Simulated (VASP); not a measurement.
Input of a VASP 6.6.1 run:

File INCAR:

```
SYSTEM = Mg3CdS4
PREC = Accurate ; ENCUT = 520
EDIFF = 1E-7 ; ISMEAR = 0
SIGMA = 0.1 ; LREAL = .False.
LASPH = .True. ; NELM = 80
ALGO = Normal ; ISIF = 2
LWAVE = .False. ; LCHARG = .False.
GGA = PE ; NBANDS = 31
```

KPOINTS

```
regular mesh
0
Gamma
  4 4 4
  0 0 0
```

File POSCAR:

```
Mg3CdS4
1.0
    5.3135250241      0.0003928451      0.0001351940
    0.0004060470      5.3141273839      0.0004429161
    0.0001226909      0.0003926398      5.3122820082
Mg Cd S
3 1 4
Direct
    0.4998201198     -0.0004275117      0.4999597725
    0.5001699003      0.4998799328     -0.0000755764
    0.0001670851      0.4999589402      0.4999772476
   -0.0003392673      0.0003228740      0.0000113565
    0.0001463824      0.5002577249      0.0000257955
    0.5001709541      0.4999270942      0.5000189219
    0.0000294544      0.0000253201      0.5000479504
    0.4998353713      0.0000556253      0.0000345319
```

Potentials or basis: VASP PAW PBE potentials, release 64 (Mg, Cd, S).

Run with:

```console
$ cat potpaw_PBE.64/Mg/POTCAR potpaw_PBE.64/Cd/POTCAR potpaw_PBE.64/S/POTCAR > POTCAR
$ mpirun -np 1 vasp_std > vasp.out
```

(1) Estimate the largest force.

(2) Predict the pressure.

(3) Predict the band gap on the k mesh.

## Answers

(1) 0.005 eV/Å.

(2) -0.1 GPa.

(3) 0.51 eV (least direct gap 1.20 eV).

Run time: the PBE single point behind this (8 atoms in its input) took 65 s of wall time on one MPI rank of Intel Xeon 6975P-C (Granite Rapids). The host was shared with other jobs, which can slow a run.
